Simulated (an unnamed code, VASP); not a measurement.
# GaP: VASP beside the unnamed code

INCAR

```
PREC     = Accurate       # precision mode
ENCUT    = 500            # plane-wave cutoff, eV
EDIFF    = 1E-6           # SCF threshold, eV
ISMEAR   = 0              # smearing method
SIGMA    = 0.02           # smearing width, eV
LREAL    = False          # projectors in reciprocal space
LASPH    = True           # aspherical terms in the spheres
NELM     = 120            # most SCF steps
ALGO     = Normal         # electronic algorithm
ISIF     = 2              # what is computed and relaxed
LWAVE    = False          # write WAVECAR
LCHARG   = False          # write CHGCAR
GGA      = PS             # functional
NBANDS   = 26             # bands
GGA_COMPAT= False
```

File KPOINTS:

```
regular mesh
0
Gamma
  9 9 9
```

POSCAR

```
GaP
1.0
    1.9947188093      1.1516514415      6.6983961086
   -1.9947188093      1.1516514415      6.6983961086
    0.0000000000     -2.3033028830      6.6983961086
Ga P
2 2
Direct
    0.4354621832      0.4354621832      0.4354621832
    0.5645378168      0.5645378168      0.5645378168
    0.0757147943      0.0757147943      0.0757147943
    0.9242852057      0.9242852057      0.9242852057
```

Input for the unnamed code:

```yaml
crystal:
  lattice:
    - [1.9947188093, 1.1516514415, 6.6983961086]
    - [-1.9947188093, 1.1516514415, 6.6983961086]
    - [0.0, -2.303302883, 6.6983961086]
  atoms:
    - { symbol: Ga, position: [0.4354621832, 0.4354621832, 0.4354621832] }
    - { symbol: Ga, position: [0.5645378168, 0.5645378168, 0.5645378168] }
    - { symbol: P, position: [0.0757147943, 0.0757147943, 0.0757147943] }
    - { symbol: P, position: [0.9242852057, 0.9242852057, 0.9242852057] }
basis:
  ecutwfc: 420
kpoints:
  mp_grid: { grid: [9, 9, 9] }
hamiltonian:
  xc: pbesol
scf:
  occupations: { method: gaussian, width: 0.02 }
output:
  forces: true
  stress: true
  eigenvalues: true
```

Alike in both runs: task single point; functional PBEsol; k mesh 9 × 9 × 9; occupations gaussian, width 0.02 eV; no spin polarisation.

```csv
,VASP,unnamed code
version,VASP 6.6.1,unnamed code
potentials or method,"VASP PAW PBE potentials, release 64 (Ga_d, P)","scalar-relativistic, plane waves, PAW"
plane-wave cutoff (eV),500,420
valence electrons in the cell,36,36
```

```tsv
	VASP	unnamed code	unnamed code less VASP
gap on the k mesh at the Fermi level (eV)	none	none	-
pressure (GPa)	-5.0	-5.0	+0.04
traceless stress, the component that is largest in VASP (GPa)	1.27	1.18	-0.084
rms of the force components (eV/Å)	0.553	0.557	+0.0036
```

VASP's potentials were made for PBE, not for PBEsol. Atom by atom the forces differ by 0.004 eV/Å (rms over components). A gap of «none» marks a metal or a gap that the smearing closes. With one functional, cell and mesh, what is left measures potentials, basis and numerics.

Cost of the runs:

|  | VASP | unnamed code |
| --- | --- | --- |
| wall time | not given | 4.9 s |
| run on | 1 core | 1 thread |
| processor | Intel Xeon 8259CL | not recorded |
| launch command | `mpirun -np 1 vasp_std > vasp.out` | `dft run input.yaml --threads 1 --pin off --max-ram 1331MiB --backend cpu --events-out ev --progress --plain --runs-dir out` |

Each time is that of a single run on a shared host, so it is rough. A run may also have computed things that aren't shown. The unnamed code was a development build.
